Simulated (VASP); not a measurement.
# Ga2O3 (R-3c) in VASP: settings compared, part 2 of 2

VASP 6.6.1. The steps go on from the part before.

## (4) Single point, r2SCAN

POSCAR reads:

```
Ga2O3
1.0
    2.4922617652      1.4389080010      4.4806389205
   -2.4922617652      1.4389080010      4.4806389205
    0.0000000000     -2.8778160020      4.4806389205
Ga O
4 6
Direct
    0.8554263236      0.8554263236      0.8554263236
    0.6445736764      0.6445736764      0.6445736764
    0.1445736764      0.1445736764      0.1445736764
    0.3554263236      0.3554263236      0.3554263236
    0.7500000000      0.4463665335      0.0536334665
    0.4463665335      0.0536334665      0.7500000000
    0.0536334665      0.7500000000      0.4463665335
    0.2500000000      0.5536334665      0.9463665335
    0.9463665335      0.2500000000      0.5536334665
    0.5536334665      0.9463665335      0.2500000000
```

INCAR.step1 reads:

```
SYSTEM = Ga2O3
PREC = Accurate
ENCUT = 520
ISMEAR = 0
SIGMA = 0.01
LREAL = .False.
LASPH = .True.
NELM = 80
NBANDS = 55
GGA = PE
ALGO = Normal
EDIFF = 1E-4
LWAVE = .True.
LCHARG = .False.
```

INCAR.step2 reads:

```
SYSTEM = Ga2O3
PREC = Accurate
ENCUT = 520
EDIFF = 1E-6
ISMEAR = 0
SIGMA = 0.01
LREAL = .False.
LASPH = .True.
NELM = 80
ALGO = Normal
ISIF = 2
LWAVE = .False.
LCHARG = .True.
METAGGA = R2SCAN
LMIXTAU = .True.
LELF = .True.
LVHAR = .True.
NBANDS = 55
ISTART = 1
```

KPOINTS reads:

```
regular mesh
0
Gamma
  6 6 6
  0 0 0
```

Potentials or basis: VASP PAW PBE potentials, release 64 (Ga_d, O).

Started as:

```bash
cat potpaw_PBE.64/Ga_d/POTCAR potpaw_PBE.64/O/POTCAR > POTCAR
cp INCAR.step1 INCAR
mpirun -np 1 vasp_std > vasp.out
cp INCAR.step2 INCAR
mpirun -np 1 vasp_std > vasp.out
```

OUTCAR:

```text
SYSTEM = Ga2O3
   PREC = Accurate
   ENCUT = 520
   EDIFF = 1E-6
   ISMEAR = 0
   LREAL = .False.
   LASPH = .True.
   NELM = 80
   ISIF = 2
   METAGGA = R2SCAN
   ISTART = 1

 ion  position               nearest neighbor table
   1  0.855  0.855  0.855-   9 1.93  10 1.93   8 1.93   7 2.07   5 2.07   6 2.07   2 2.83
   2  0.645  0.645  0.645-   8 1.93  10 1.93   9 1.93   5 2.07   7 2.07   6 2.07   1 2.83
   3  0.145  0.145  0.145-   7 1.93   6 1.93   5 1.93   9 2.07   8 2.07  10 2.07   4 2.83
   4  0.355  0.355  0.355-   5 1.93   6 1.93   7 1.93   8 2.07   9 2.07  10 2.07   3 2.83
   5  0.750  0.446  0.054-   4 1.93   3 1.93   2 2.07   1 2.07
   6  0.446  0.054  0.750-   3 1.93   4 1.93   1 2.07   2 2.07
   7  0.054  0.750  0.446-   3 1.93   4 1.93   1 2.07   2 2.07
   8  0.250  0.554  0.946-   2 1.93   1 1.93   4 2.07   3 2.07
   9  0.946  0.250  0.554-   1 1.93   2 1.93   3 2.07   4 2.07
  10  0.554  0.946  0.250-   1 1.93   2 1.93   3 2.07   4 2.07

  LATTYP: Found a trigonal (rhomboedric) cell.
 ALAT       =     5.3252183127
 COS(alpha) =     0.5619310501

  Lattice vectors:

 A1 = (   2.4922617652,   1.4389080010,   4.4806389205)
 A2 = (  -2.4922617652,   1.4389080010,   4.4806389205)
 A3 = (   0.0000000000,  -2.8778160020,   4.4806389205)

Analysis of symmetry for initial positions (statically):
=====================================================================
 Subroutine PRICEL returns:
 Original cell was already a primitive cell.

 Routine SETGRP: Setting up the symmetry group for a
 trigonal (rhombohedral) supercell.

 Subroutine GETGRP returns: Found 12 space group operations
 (whereof  6 operations were pure point group operations)
 out of a pool of 12 trial point group operations.

The static configuration has the point symmetry S_6 .
 The point group associated with its full space group is D_3d.

Analysis of symmetry for dynamics (positions and initial velocities):
=====================================================================
 Subroutine PRICEL returns:
 Original cell was already a primitive cell.

 Routine SETGRP: Setting up the symmetry group for a
 trigonal (rhombohedral) supercell.

 Subroutine GETGRP returns: Found 12 space group operations
 (whereof  6 operations were pure point group operations)
 out of a pool of 12 trial point group operations.

The dynamic configuration has the point symmetry S_6 .
 The point group associated with its full space group is D_3d.

 Subroutine INISYM returns: Found 12 space group operations
 (whereof  6 operations are pure point group operations),
 and found     1 'primitive' translations

----------------------------------------------------------------------------------------

                                     Primitive cell

  volume of cell :      96.4091

  direct lattice vectors                    reciprocal lattice vectors
     2.492261765  1.438908001  4.480638920     0.200620981  0.115828577  0.074394152
    -2.492261765  1.438908001  4.480638920    -0.200620981  0.115828577  0.074394152
     0.000000000 -2.877816002  4.480638920     0.000000000 -0.231657155  0.074394152

  length of vectors
     5.325218313  5.325218313  5.325218313     0.243309530  0.243309530  0.243309530
[... 77 lines left out ...]
 -0.333333  0.500000  0.166667     12.000000
 [... further k-points ...]
   k-points           NKPTS =     32   k-points in BZ     NKDIM =     32   number of bands    NBANDS=     55
   number of dos      NEDOS =    301   number of ions     NIONS =     10
   total plane-waves  NPLWV =  64000
   dimension x,y,z NGX =    40 NGY =   40 NGZ =   40
   dimension x,y,z NGXF=    80 NGYF=   80 NGZF=   80
   ions per type =               4   6
   NGX,Y,Z   is equivalent  to a cutoff of  12.49, 12.49, 12.49 a.u.
   NGXF,Y,Z  is equivalent  to a cutoff of  24.97, 24.97, 24.97 a.u.
 SYSTEM =  Ga2O3
   PREC   = accura    normal or accurate (medium, high low for compatibility)
   ISTART =      1    job   : 0-new  1-cont  2-samecut
   ICHARG =      0    charge: 1-file 2-atom 10-const
   ISPIN  =      1    spin polarized calculation?
   LNONCOLLINEAR =      F non collinear calculations
   LSORBIT =      F    spin-orbit coupling
   LASPH  =      T    aspherical Exc in radial PAW
   ENCUT  =  520.0 eV  38.22 Ry    6.18 a.u.   9.90  9.90  9.90*2*pi/ulx,y,z
   NELM   =     80;   NELMIN=  2; NELMDL=  0     # of ELM steps
   EDIFF  = 0.1E-05   stopping-criterion for ELM
   LREAL  =      F    real-space projection
   EDIFFG = 0.1E-04   stopping-criterion for IOM
   NSW    =      0    number of steps for IOM
   IBRION =     -1    ionic relax: 0-MD 1-quasi-New 2-CG
   NFREE  =      0    steps in history (QN), initial steepest desc. (CG)
   ISIF   =      2    stress and relaxation
   ISYM   =      2    0-nonsym 1-usesym 2-fastsym
   POTIM  = 0.5000    time-step for ionic-motion
   TEBEG  =    0.0;   TEEND  =   0.0 temperature during run
   PSTRESS=    0.0 pullay stress
   NELECT =      88.0000    total number of electrons
   NUPDOWN=      -1.0000    fix difference up-down
   EMIN   =  10.00;   EMAX   =-10.00  energy-range for DOS
   EFERMI =   0.00;   METHOD = LEGACY
   ISMEAR =     0;   SIGMA  =   0.01  broadening in eV -4-tet -1-fermi 0-gaus
   EFERMI_NEDOS =   21; number of points for ismear=-14 and -15
   IALGO  =     38    algorithm
   IMIX   =      4    mixing-type and parameters
     AMIX     =   0.40;   BMIX     =  1.00
     AMIX_MAG =   1.60;   BMIX_MAG =  1.00
  volume/ion in A,a.u.               =       9.64        65.06
  Fermi-wavevector in a.u.,A,eV,Ry     =   1.588046  3.000972 34.312401  2.521890
  Thomas-Fermi vector in A             =   2.687110
   LORBIT       =      0    0 simple, 1 ext, 2 COOP (PROOUT), +10 PAW based schemes
   METAGGA = R2SCAN    functional components
   LHFCALC =     F    Hartree Fock is set to
   AEXX    =    0.0000 exact exchange contribution
   IVDW    =     0    specifies the selected vdW correction
   LEPSILON=     F    determine dielectric tensor
   LRPA    =     F    only Hartree local field effects (RPA)
 non-spin polarized calculation
 Gauss-broadening in eV      SIGMA  =   0.01
  energy-cutoff  :      520.00
  volume of cell :       96.41
 maximum number of plane-waves:      2610
   NGX = 19   NGY = 19   NGZ = 19

 number of electron      87.9999977 magnetization

 Free energy of the ion-electron system (eV)
  ---------------------------------------------------
  ext. energy  EPLUGINS =         0.00000000
  ---------------------------------------------------
  free energy    TOTEN  =      -102.32858514 eV

  energy without entropy =     -102.32858514  energy(sigma->0) =     -102.32858514

 E-fermi :   4.2157     XC(G=0): -13.1603

 val. band max:        4.1273820238   @ k =  -0.1667   0.1667   0.0000
 cond. band min:       7.6714220714   @ k =   0.0000   0.0000   0.0000
 fundamental gap:      3.5440400476
 Fermi energy:         4.2156910796

 k-point     1 :       0.0000    0.0000    0.0000
  band No.  band energies     occupation
      1     -15.7973      2.00000
      2     -13.8158      2.00000
      3     -13.8074      2.00000
      4     -13.8074      2.00000
      5     -13.7802      2.00000
      6     -13.7802      2.00000
[... 1381 lines left out ...]
     54      17.1610      0.00000
     55      17.4862      0.00000

 [... further k-points ...]

------------------------ aborting loop because EDIFF is reached ----------------------------------------

  FORCE on cell =-STRESS in cart. coord.  units (eV):
  Direction    XX          YY          ZZ          XY          YZ          ZX
  --------------------------------------------------------------------------------------
  -------------------------------------------------------------------------------------
  Total        1.2738811      1.2738811      0.8656664     -0.0000000     -0.0000000     -0.0000000
  in kB       21.1700354     21.1700354     14.3861071     -0.0000000     -0.0000000     -0.0000000
  external PRESSURE =      18.9087260 kB  Pullay stress =       0.0000000 kB

 VOLUME and BASIS-vectors are now :
 -----------------------------------------------------------------------------
  energy-cutoff  :      520.00
  volume of cell :       96.41
      direct lattice vectors                 reciprocal lattice vectors
     2.492261765  1.438908001  4.480638920     0.200620981  0.115828577  0.074394152
    -2.492261765  1.438908001  4.480638920    -0.200620981  0.115828577  0.074394152
     0.000000000 -2.877816002  4.480638920     0.000000000 -0.231657155  0.074394152

 POSITION                                       TOTAL-FORCE (eV/Angst)
 -----------------------------------------------------------------------------------
      0.00000      0.00000     11.49857         0.000000     -0.000000     -0.034140
      0.00000      0.00000      8.66431         0.000000     -0.000000      0.034140
      0.00000      0.00000      1.94335         0.000000     -0.000000      0.034140
      0.00000      0.00000      4.77761         0.000000     -0.000000     -0.034140
      0.75673      1.56711      5.60080        -0.020630      0.035732      0.000000
      0.97879     -1.43891      5.60080         0.041259     -0.000000      0.000000
     -1.73553     -0.12821      5.60080        -0.020630     -0.035732      0.000000
     -0.75673     -1.56711      7.84112         0.020630     -0.035732      0.000000
      1.73553      0.12821      7.84112         0.020630      0.035732      0.000000
     -0.97879      1.43891      7.84112        -0.041259     -0.000000      0.000000
 -----------------------------------------------------------------------------------
    total drift:                               -0.000000     -0.000000      0.000000

  FREE ENERGIE OF THE ION-ELECTRON SYSTEM (eV)
  ---------------------------------------------------
  free  energy   TOTEN  =      -102.3285851350 eV

  energy  without entropy=     -102.3285851350  energy(sigma->0) =     -102.32858514
```

Wall time 7.9 min (1 thread of Intel Xeon 6975P-C (Granite Rapids), shared host); peak memory 0.33 GiB.

What came out:

```yaml
Free_energy: -102.3286 eV
Pressure: 1.9 GPa
Largest_force: 0.041 eV/Å
Band_gap_on_the_k_mesh: 3.54 eV (least direct gap 3.80 eV)
```

Forces on the atoms (eV/Å):
```
Ga   0.000  0.000 -0.034
Ga   0.000  0.000  0.034
Ga   0.000  0.000  0.034
Ga   0.000  0.000 -0.034
O   -0.021  0.036  0.000
O    0.041  0.000  0.000
O   -0.021 -0.036  0.000
O    0.021 -0.036  0.000
O    0.021  0.036  0.000
O   -0.041  0.000  0.000
```

Levels at points of the mesh, in eV from the valence-band top:
```tsv
k point	band 40	band 41	band 42	band 43	band 44	band 45	band 46	band 47	band 48	band 49
(0.00, 0.00, 0.00)	-0.32	-0.31	-0.31	-0.26	-0.26	3.54	7.50	7.66	9.78	11.11
(0.50, 0.00, 0.00)	-1.19	-1.00	-1.00	-0.16	-0.16	7.21	7.21	7.54	7.54	10.78
(0.50, 0.50, 0.00)	-1.03	-0.87	-0.70	-0.25	-0.14	7.37	7.56	8.43	8.58	9.63
(0.50, 0.50, 0.50)	-1.50	-0.30	-0.30	-0.30	-0.30	6.64	6.64	8.72	8.72	10.32
```

Caveat: the PAW data sets were made with another functional, which shifts forces and pressure a little. A k mesh can miss the band edges.

## (5) Overview

```tsv
level	smearing	gap on the mesh (eV)	pressure (GPa)	largest force (eV/Å)
PBE	fermi-dirac 0.02 eV	2.85	10.5	0.07
r2SCAN	fermi-dirac 0.02 eV	3.54	1.9	0.04
r2SCAN	gaussian 0.01 eV	3.54	1.9	0.04
```

Alike in all rows: task single point; potentials or basis VASP PAW PBE potentials, release 64 (Ga_d, O); no spin polarisation; cell as given; k mesh 6 × 6 × 6; cutoff (eV) 520.

On the cell as given the gap runs from 2.85 eV (PBE) to 3.54 eV (r2SCAN). The pressure there spans 1.9 GPa (r2SCAN) to 10.5 GPa (PBE); a positive pressure means that this level wants a larger cell, a negative one a smaller.

Caveats: the PAW data sets were made with another functional, which shifts forces and pressure a little (at least some runs); the cell stands under pressure (at least some runs).

Total energies depend on the potentials used, so only differences within one code and one set of settings carry meaning.
